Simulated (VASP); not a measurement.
# HC18 in VASP: relaxation of the atoms with PBE+D3(BJ)

Aim: the relaxation of the atoms of HC18 with PBE+D3(BJ).

All numbers are computed with VASP 6.6.1; they aren't measurements. Logs are shortened: lines on timing, memory, paths and dates and some standing lists are left out, and cuts for length are marked.

**1. The cell of the first run**

The cell holds a slab with vacuum, 19 atoms: a = 7.398 Å, b = 7.398 Å, c = 13.000 Å, α = 90.00°, β = 90.00°, γ = 120.00°.

**2. Relaxation of the atoms, PBE+D3(BJ), collinear spin**

File INCAR:

```
ALGO = Normal
EDIFF = 1E-6
EDIFFG = -0.03
ENCUT = 520
GGA = PE
IBRION = 2
ISIF = 2
ISMEAR = 0
ISPIN = 2
IVDW = 12
LASPH = True
LCHARG = False
LORBIT = 11
LREAL = Auto
LWAVE = False
MAGMOM = 0 0 0 0 0 0 0 0 0 0 0 0 0 0 0 0 0 0 1
NELM = 150
NSW = 80
PREC = Accurate
SIGMA = 0.02
```

File KPOINTS:

```
k-points
0
Gamma
  2 2 1
```

File POSCAR:

```
HC18
1.0
    7.3980000000      0.0000000000      0.0000000000
   -3.6990000000      6.4068560000      0.0000000000
    0.0000000000      0.0000000000     13.0000000000
C H
18 1
Direct
    0.0000000000      0.0000000000      0.0769231000
    0.2222222000      0.1111111000      0.0769231000
    0.0000000000      0.3333333000      0.0769231000
    0.2222222000      0.4444444000      0.0769231000
    0.0000000000      0.6666667000      0.0769231000
    0.2222222000      0.7777778000      0.0769231000
    0.3333333000      0.0000000000      0.0769231000
    0.5555556000      0.1111111000      0.0769231000
    0.3333333000      0.3333333000      0.0769231000
    0.5555556000      0.4444444000      0.0769231000
    0.3333333000      0.6666667000      0.0769231000
    0.5555556000      0.7777778000      0.0769231000
    0.6666667000      0.0000000000      0.0769231000
    0.8888889000      0.1111111000      0.0769231000
    0.6666667000      0.3333333000      0.0769231000
    0.8888889000      0.4444444000      0.0769231000
    0.6666667000      0.6666667000      0.0769231000
    0.8888889000      0.7777778000      0.0769231000
    0.3579929000      0.0758584000      0.1523077000
```

Potentials or basis: VASP PAW PBE potentials, release 64 (C, H).

Command:

```bash
cat potpaw_PBE.64/C/POTCAR potpaw_PBE.64/H/POTCAR > POTCAR
mpirun -np 4 vasp_std > vasp.out
```

OUTCAR:

```text
EDIFF = 1E-6
   EDIFFG = -0.03
   ENCUT = 520
   GGA = PE
   IBRION = 2
   ISIF = 2
   ISMEAR = 0
   ISPIN = 2
   IVDW = 12
   LASPH = True
   LORBIT = 11
   LREAL = Auto
   NELM = 150
   NSW = 80
   PREC = Accurate
 IVDW          = 12

 ion  position               nearest neighbor table
   1  0.000  0.000  0.077-   2 1.42  14 1.42  18 1.42
   2  0.222  0.111  0.077-   1 1.42   7 1.42   9 1.42
   3  0.000  0.333  0.077-   4 1.42  16 1.42  14 1.42
   4  0.222  0.444  0.077-   3 1.42   9 1.42  11 1.42
   5  0.000  0.667  0.077-   6 1.42  18 1.42  16 1.42
   6  0.222  0.778  0.077-   5 1.42  11 1.42   7 1.42
   7  0.333  0.000  0.077-  19 1.10   2 1.42   6 1.42   8 1.42
   8  0.556  0.111  0.077-  13 1.42  15 1.42   7 1.42
   9  0.333  0.333  0.077-   4 1.42   2 1.42  10 1.42
  10  0.556  0.444  0.077-  15 1.42   9 1.42  17 1.42
  11  0.333  0.667  0.077-   6 1.42  12 1.42   4 1.42
  12  0.556  0.778  0.077-  17 1.42  13 1.42  11 1.42
  13  0.667  0.000  0.077-  14 1.42   8 1.42  12 1.42
  14  0.889  0.111  0.077-  13 1.42   1 1.42   3 1.42
  15  0.667  0.333  0.077-  16 1.42  10 1.42   8 1.42
  16  0.889  0.444  0.077-  15 1.42   3 1.42   5 1.42
  17  0.667  0.667  0.077-  18 1.42  12 1.42  10 1.42
  18  0.889  0.778  0.077-  17 1.42   5 1.42   1 1.42
  19  0.358  0.076  0.152-   7 1.10

  LATTYP: Found a hexagonal cell.
 ALAT       =     7.3980000000
 C/A-ratio  =     1.7572316842

  Lattice vectors:

 A1 = (   7.3980000000,   0.0000000000,   0.0000000000)
 A2 = (  -3.6990000000,   6.4068560000,   0.0000000000)
 A3 = (   0.0000000000,   0.0000000000,  13.0000000000)

Analysis of symmetry for initial positions (statically):
=====================================================================
 Subroutine PRICEL returns:
 Original cell was already a primitive cell.

 Routine SETGRP: Setting up the symmetry group for a
 hexagonal supercell.

 Subroutine GETGRP returns: Found  1 space group operations
 (whereof  1 operations were pure point group operations)
 out of a pool of 24 trial point group operations.

The static configuration has the point symmetry C_1 .

Analysis of symmetry for dynamics (positions and initial velocities):
=====================================================================
 Subroutine PRICEL returns:
 Original cell was already a primitive cell.

 Routine SETGRP: Setting up the symmetry group for a
 hexagonal supercell.

 Subroutine GETGRP returns: Found  1 space group operations
 (whereof  1 operations were pure point group operations)
[... 149 lines left out ...]
     AMIX_MAG =   1.60;   BMIX_MAG =  1.00
  volume/ion in A,a.u.               =      32.43       218.85
  Fermi-wavevector in a.u.,A,eV,Ry     =   0.804047  1.519429  8.796057  0.646492
  Thomas-Fermi vector in A             =   1.912030
   LORBIT       =     11    0 simple, 1 ext, 2 COOP (PROOUT), +10 PAW based schemes
   GGA     = PE    functional components
   LHFCALC =     F    Hartree Fock is set to
   AEXX    =    0.0000 exact exchange contribution
   IVDW    =    12    specifies the selected vdW correction
   LEPSILON=     F    determine dielectric tensor
   LRPA    =     F    only Hartree local field effects (RPA)
 conjugate gradient relaxation of ions
 spin polarized calculation
 Gauss-broadening in eV      SIGMA  =   0.02
  energy-cutoff  :      520.00
  volume of cell :      616.17
 maximum number of plane-waves:     16651
 NGX is ok and might be reduce to    56

--------------------------------------- Ionic step        1  -------------------------------------------

 number of electron      72.9999999 magnetization       0.0000359

 number of electron      72.9999999 magnetization      -0.0000032

 Free energy of the ion-electron system (eV)
  ---------------------------------------------------
  ext. energy  EPLUGINS =         0.00000000
  ---------------------------------------------------
  free energy    TOTEN  =      -166.77232867 eV

  energy without entropy =     -166.77232867  energy(sigma->0) =     -166.77232867

------------------------ aborting loop because EDIFF is reached ----------------------------------------

 Edisp (eV)   -1.63012

 E8    (eV) :    -0.5042
[... 160 lines left out ...]
  FREE ENERGIE OF THE ION-ELECTRON SYSTEM (eV)
  ---------------------------------------------------
  free  energy   TOTEN  =      -168.6365316033 eV

  energy  without entropy=     -168.6365316033  energy(sigma->0) =     -168.63653160

[... ionic steps 4 to 31 ...]

--------------------------------------- Ionic step       32  -------------------------------------------

 number of electron      73.0000001 magnetization      -0.0000004

 number of electron      73.0000001 magnetization       0.0000005
[... 115 lines left out ...]
 number of electron      73.0000001 magnetization      -0.0000005

 number of electron      73.0000001 magnetization       0.0000005

 Free energy of the ion-electron system (eV)
  ---------------------------------------------------
  ext. energy  EPLUGINS =         0.00000000
  ---------------------------------------------------
  free energy    TOTEN  =      -167.63452269 eV

  energy without entropy =     -167.63430183  energy(sigma->0) =     -167.63441226

 E-fermi :  -1.6419     XC(G=0):  -3.3510

 val. band max:       -1.6782320472   @ k =   0.0000   0.0000   0.0000
 cond. band min:      -1.6009571290   @ k =   0.5000   0.5000   0.0000
 fundamental gap:      0.0772749181
 Fermi energy:        -1.6419241521

 spin component 1

 k-point     1 :       0.0000    0.0000    0.0000
  band No.  band energies     occupation
      1     -21.3081      1.00000
      2     -18.9677      1.00000
      3     -18.7351      1.00000
      4     -18.7342      1.00000
      5     -18.6238      1.00000
      6     -18.6100      1.00000
[... 193 lines left out ...]
     47       3.8934      0.00000
     48       3.9565      0.00000
 Fermi energy:        -1.6419241521

 spin component 2

 k-point     1 :       0.0000    0.0000    0.0000
  band No.  band energies     occupation
      1     -21.3081      1.00000
      2     -18.9677      1.00000
      3     -18.7351      1.00000
      4     -18.7342      1.00000
      5     -18.6238      1.00000
      6     -18.6100      1.00000
[... 243 lines left out ...]
  FREE ENERGIE OF THE ION-ELECTRON SYSTEM (eV)
  ---------------------------------------------------
  free  energy   TOTEN  =      -169.2762166698 eV

  energy  without entropy=     -169.2759958116  energy(sigma->0) =     -169.27610624

 reached required accuracy - stopping structural energy minimisation

 total charge

# of ion       s       p       d       tot
------------------------------------------
    1        0.862   1.805   0.000   2.667
    2        0.866   1.771   0.000   2.636
    3        0.865   1.793   0.000   2.657
    4        0.862   1.803   0.000   2.665
    5        0.862   1.805   0.000   2.667
    6        0.866   1.771   0.000   2.637
[... 11 lines left out ...]
   18        0.862   1.774   0.000   2.636
   19        0.582   0.042   0.000   0.624
--------------------------------------------------
tot         16.090  32.313   0.000  48.402

 magnetization (x)

# of ion       s       p       d       tot
------------------------------------------
    1       -0.000  -0.000   0.000  -0.000
    2       -0.000  -0.000   0.000  -0.000
    3       -0.000   0.000   0.000   0.000
    4       -0.000   0.000   0.000  -0.000
    5       -0.000  -0.000   0.000  -0.000
    6       -0.000  -0.000   0.000  -0.000
[... 11 lines left out ...]
   18       -0.000  -0.000   0.000  -0.000
   19        0.000  -0.000   0.000  -0.000
--------------------------------------------------
tot         -0.000   0.000   0.000  -0.000
```

CONTCAR:

```text
HC18
   1.00000000000000
     7.3979999999999997    0.0000000000000000    0.0000000000000000
    -3.6989999999999998    6.4068560000000003    0.0000000000000000
     0.0000000000000000    0.0000000000000000   13.0000000000000000
  C               H
    18     1
Direct
     0.0011754446188234    0.0049380240132253    0.0736545302355227
     0.2207860568659499    0.1177249284461225    0.0769029566215559
     0.0013063653672357    0.3372386278690590    0.0707772852465037
     0.2228018372780423    0.4479921625792211    0.0712341313928727
     0.0011806127995324    0.6694725379125831    0.0741659846155652
     0.2208004397695772    0.7761947567948496    0.0776351986116917
[... 11 lines left out ...]
     0.8906119266580195    0.7819161478679170    0.0746121016886128
     0.3346834439810218    0.0054453973997881    0.1825730285724034

  0.00000000E+00  0.00000000E+00  0.00000000E+00
  0.00000000E+00  0.00000000E+00  0.00000000E+00
  0.00000000E+00  0.00000000E+00  0.00000000E+00
  0.00000000E+00  0.00000000E+00  0.00000000E+00
  0.00000000E+00  0.00000000E+00  0.00000000E+00
  0.00000000E+00  0.00000000E+00  0.00000000E+00
[... 11 lines left out ...]
  0.00000000E+00  0.00000000E+00  0.00000000E+00
  0.00000000E+00  0.00000000E+00  0.00000000E+00
```

It took 26 min on 4 MPI ranks of Intel Xeon 6975P-C (Granite Rapids), shared host; peak memory 0.38 GiB.

What came out:

```yaml
Free_energy: -169.2762 eV
Energy_gained_by_relaxing: 46.0 meV/atom
Ionic_steps: 34
Largest_force_after_relaxing: 0.028 eV/Å
Net_moment: 0.00 μB per cell
Valence_electrons_inside_the_program's_atomic_spheres: C 2.67, 2.64, 2.66, 2.65 (each value once); H 0.62
Dispersion_energy_per_atom: -0.086 eV
```

Forces in eV/Å, atoms in the order of the input:
```
C    0.014 -0.001  0.011
C    0.008 -0.007  0.005
C   -0.006  0.011  0.007
C    0.002  0.002 -0.002
C    0.010  0.007  0.015
C   -0.006  0.017 -0.022
C   -0.008 -0.001 -0.015
C    0.000  0.008 -0.010
C   -0.013  0.007  0.008
C   -0.001  0.006  0.000
C    0.007 -0.001  0.012
C   -0.005 -0.003 -0.004
C    0.008 -0.002 -0.003
C   -0.013 -0.011  0.012
C    0.013  0.002 -0.002
C   -0.005 -0.010 -0.008
C    0.003 -0.001  0.010
C   -0.010 -0.003  0.001
H    0.003 -0.019 -0.016
```

Step by step:
```csv
step,energy change (eV),largest force (eV/Å),pressure (GPa)
1,0.0000,3.0128,1.19
2,0.4474,5.5412,1.30
3,-0.2341,1.4488,1.09
4,-0.3234,1.8779,1.05
5,-0.3654,1.1718,1.05
6,-0.5307,0.9909,1.00
7,-0.5477,0.8889,0.97
8,-0.6439,0.9353,0.86
9,-0.6459,0.8691,0.87
10,-0.7065,0.7256,0.83
11,-0.7086,0.6336,0.83
12,-0.7716,0.4937,0.82
13,-0.7728,0.5652,0.81
14,-0.8027,0.5285,0.84
15,-0.8038,0.4176,0.84
16,-0.8303,0.3503,0.87
17,-0.8327,0.3714,0.88
18,-0.8500,0.2705,0.84
19,-0.8500,0.2702,0.84
20,-0.8547,0.2860,0.81
21,-0.8560,0.1905,0.82
22,-0.8617,0.1141,0.82
23,-0.8638,0.1861,0.82
24,-0.8679,0.1556,0.82
25,-0.8681,0.1738,0.82
26,-0.8712,0.1027,0.81
27,-0.8716,0.1240,0.81
28,-0.8726,0.0778,0.80
29,-0.8728,0.0825,0.80
30,-0.8733,0.0527,0.80
31,-0.8733,0.0598,0.80
32,-0.8736,0.0441,0.80
33,-0.8737,0.0473,0.80
34,-0.8738,0.0281,0.80
```

Final structure:
```
C H
1.0
     7.39800    0.00000    0.00000
    -3.69900    6.40686    0.00000
     0.00000    0.00000   13.00000
C H
18 1
Direct
  0.00118 0.00494 0.07365
  0.22079 0.11772 0.07690
  0.00131 0.33724 0.07078
  0.22280 0.44799 0.07123
  0.00118 0.66947 0.07417
  0.22080 0.77619 0.07764
  0.33462 0.00395 0.09564
  0.56229 0.11770 0.07744
  0.33364 0.33732 0.07378
  0.55665 0.44795 0.07469
  0.33361 0.66947 0.07412
  0.55667 0.78189 0.07469
  0.66905 0.00492 0.07404
  0.89056 0.11578 0.07107
  0.66904 0.33735 0.07419
  0.89054 0.44803 0.07151
  0.66798 0.67059 0.07420
  0.89061 0.78192 0.07461
  0.33468 0.00545 0.18257
```

Levels at points of the mesh, in eV from the Fermi level:
Spin up:
| k point | band 33 | band 34 | band 35 | band 36 | band 37 | band 38 | band 39 | band 40 |
| --- | --- | --- | --- | --- | --- | --- | --- | --- |
| (0.00, 0.00, 0.00) | -3.11 | -3.11 | -1.81 | -0.11 | -0.11 | -0.04 | 2.10 | 3.11 |
| (0.50, 0.00, 0.00) | -2.79 | -2.76 | -2.67 | -2.46 | 0.04 | 1.80 | 2.39 | 2.43 |
| (0.00, 0.50, 0.00) | -2.79 | -2.76 | -2.67 | -2.46 | 0.04 | 1.80 | 2.39 | 2.43 |
| (0.50, 0.50, 0.00) | -2.79 | -2.76 | -2.67 | -2.46 | 0.04 | 1.80 | 2.39 | 2.43 |
Spin down:
```tsv
k point	band 32	band 33	band 34	band 35	band 36	band 37	band 38	band 39	band 40	band 41
(0.00, 0.00, 0.00)	-4.65	-3.11	-3.11	-1.81	-0.11	-0.11	-0.04	2.10	3.11	3.89
(0.50, 0.00, 0.00)	-4.15	-2.79	-2.76	-2.67	-2.46	0.04	1.80	2.39	2.43	2.50
(0.00, 0.50, 0.00)	-4.15	-2.79	-2.76	-2.67	-2.46	0.04	1.80	2.39	2.43	2.50
(0.50, 0.50, 0.00)	-4.15	-2.79	-2.76	-2.67	-2.46	0.04	1.80	2.39	2.43	2.49
```

Caveat: the k points lie up to 0.49 Å⁻¹ apart; there is no dipole correction, which matters where the two faces differ.
